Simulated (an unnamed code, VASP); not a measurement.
# WSe2 in VASP and in the unnamed code

```xyz
6
Lattice="3.2900 0.0000 0.0000 -1.6450 2.8492 0.0000 0.0000 0.0000 12.9700" Properties=species:S:1:pos:R:3 pbc="T T T"
W     0.0000    1.8995    3.2425
W     1.6450    0.9497    9.7275
Se    0.0000    1.8995    8.0544
Se    1.6450    0.9497    1.5694
Se    0.0000    1.8995   11.4006
Se    1.6450    0.9497    4.9156
```

Alike in both runs: task electric field gradients; functional PBEsol; k mesh 5 × 5 × 2; occupations fermi-dirac, width 0.02 eV; collinear spin.

```csv
,VASP,unnamed code
version,VASP 6.6.1,unnamed code
potentials or method,"VASP PAW PBE potentials, release 64 (W_sv, Se)","plane-wave PAW, scalar-relativistic"
plane-wave cutoff (eV),400,420
valence electrons in the cell,52,92
```

VASP gave:

```
gap on the k mesh at the Fermi level (eV)                     : 0.95
pressure (GPa)                                                : -0.9
traceless stress, the component that is largest in VASP (GPa) : 0.74
rms of the force components (eV/Å)                            : 0.035
net moment per atom (μB)                                      : 0.00
size of Vzz on the site where it differs most (V/Å²)          : 150.0
```

Q: Estimate the unnamed code's values.

A: gap on the k mesh at the Fermi level (eV): 0.96; pressure (GPa): -1.2; traceless stress, the component that is largest in VASP (GPa): 0.65; rms of the force components (eV/Å): 0.062; net moment per atom (μB): 0.00; size of Vzz on the site where it differs most (V/Å²): 164.5.

VASP's potentials were made for PBE, not for PBEsol, and the unnamed code warns of the same on its side. Atom by atom the forces differ by 0.026 eV/Å (rms over components). VASP's potentials hold 52 valence electrons a cell and the unnamed code's 92, so a difference there can come from the potentials and not from the codes. The unnamed code's warnings: seeded moment not kept.

The k mesh is coarse, so the values compare programs but aren't converged. Spin-orbit coupling is off throughout.

Time and hardware:

|  | VASP | unnamed code |
| --- | --- | --- |
| wall time | not given | 12 s |
| run on | 1 core | 2 threads |
| processor | virtual AMD Turin | Intel Xeon at 2.6 GHz (Ice Lake) |
| launch command | `mpirun -np 1 vasp_std > vasp.out` | `dft run input.yaml --threads 2 --pin off --max-ram 3072MiB --backend cpu --events-out ev --progress --plain --runs-dir out` |

Each run was timed once on a host shared with other jobs, which can slow it. A run may also have computed things that aren't shown. The unnamed code was a development build.
